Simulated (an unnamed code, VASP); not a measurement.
CrO2: VASP beside the unnamed code

```
CELL_PARAMETERS angstrom
2.89050 0.00000 0.00000
-1.44525 2.50325 0.00000
0.00000 0.00000 4.61725
ATOMIC_POSITIONS crystal
Cr 0.00000 0.00000 0.00000
O 0.33333 0.66667 0.74214
O 0.66667 0.33333 0.25786
```

Alike in both runs: task relaxation of cell and atoms; functional PBE; dispersion D3(BJ); k mesh 6 × 6 × 4; occupations gaussian, width 0.1 eV; collinear spin.

|  | VASP | unnamed code |
| --- | --- | --- |
| version | VASP 6.6.1 | unnamed code |
| potentials or method | VASP PAW PBE potentials, release 64 (Cr_pv, O) | scalar-relativistic, plane waves, PAW |
| plane-wave cutoff (eV) | 600 | 420 |
| valence electrons in the cell | 24 | 26 |

|  | VASP | unnamed code | unnamed code less VASP |
| --- | --- | --- | --- |
| gap on the k mesh at the Fermi level, each at its own relaxed structure (eV) | none | none | - |
| net moment per atom (μB) | 0.67 | 0.67 | 0.000 |
| size of the moment on the site where the two differ most (μB) | 2.08 | 1.74 | -0.339 |
| relaxed volume (Å³/atom) | 10.61 | 10.82 | +0.214 |
| relaxed length of the cell vector where the two differ most in proportion (Å) | 4.415 | 4.522 | +0.1071 |

Site moments also hang on the region over which each program counts them. A gap of «none» marks a metal or a gap that the smearing closes. VASP's potentials hold 24 valence electrons a cell and the unnamed code's 26, so a difference there can come from the potentials and not from the codes.

The k mesh is coarse, so the values compare programs but aren't converged.

Wall times: PBE+D3(BJ) cell relaxation in the unnamed code, 17 s on one thread. They ran on Intel Xeon Platinum 8259CL (Skylake/Cascade Lake). The hosts were shared, and the unnamed code was a development build.
